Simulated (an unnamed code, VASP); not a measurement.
# One calculation of N, two programs

```xyz
8
Lattice="5.4776 0.0000 0.0000 0.0000 5.4776 0.0000 0.0000 0.0000 5.4776" Properties=species:S:1:pos:R:3 pbc="T T T"
N     0.3156    0.3156    0.3156
N     2.4233    5.1621    3.0544
N     3.0544    2.4233    5.1621
N     5.1621    3.0544    2.4233
N     5.1621    5.1621    5.1621
N     3.0544    0.3156    2.4233
N     2.4233    3.0544    0.3156
N     0.3156    2.4233    3.0544
```

Alike in both runs: task single point; functional r2SCAN; k mesh 6 × 6 × 6; no spin polarisation.

|  | VASP | unnamed code |
| --- | --- | --- |
| version | VASP 6.6.1 | unnamed code |
| potentials or method | VASP PAW PBE potentials, release 64 (N) | plane waves, PAW |
| plane-wave cutoff (eV) | 520 | 500 |
| occupations | gaussian, width 0.01 eV | fixed |
| valence electrons in the cell | 40 | 40 |

```tsv
	VASP	unnamed code	unnamed code less VASP
gap on the k mesh at the Fermi level (eV)	7.97	8.01	+0.035
pressure (GPa)	3.2	0.3	-2.87
rms of the force components (eV/Å)	1.297	0.037	-1.2604
```

VASP's potentials were made for PBE, not for r2SCAN. Atom by atom the forces differ by 1.333 eV/Å (rms over components). One of these differences is far larger than is usual between the two programs; its cause wasn't traced.

Noted on VASP's run: the standard files for N, O and F lose accuracy on very short bonds.

Time and hardware:

|  | VASP | unnamed code |
| --- | --- | --- |
| wall time | not given | 1.9 s |
| run on | 1 core | 4 threads |
| processor | Intel Xeon 6975P-C (Granite Rapids) | Intel Xeon 6975P-C (Granite Rapids) |
| launch command | `mpirun -np 1 vasp_std > vasp.out` | `dft run input.yaml --threads 4 --pin off --max-ram 6451MiB --backend cpu --events-out ev --progress --plain --runs-dir out` |

Each time is that of a single run on a shared host, so it is rough. A time includes anything else that the run computed. The unnamed code was a development build.
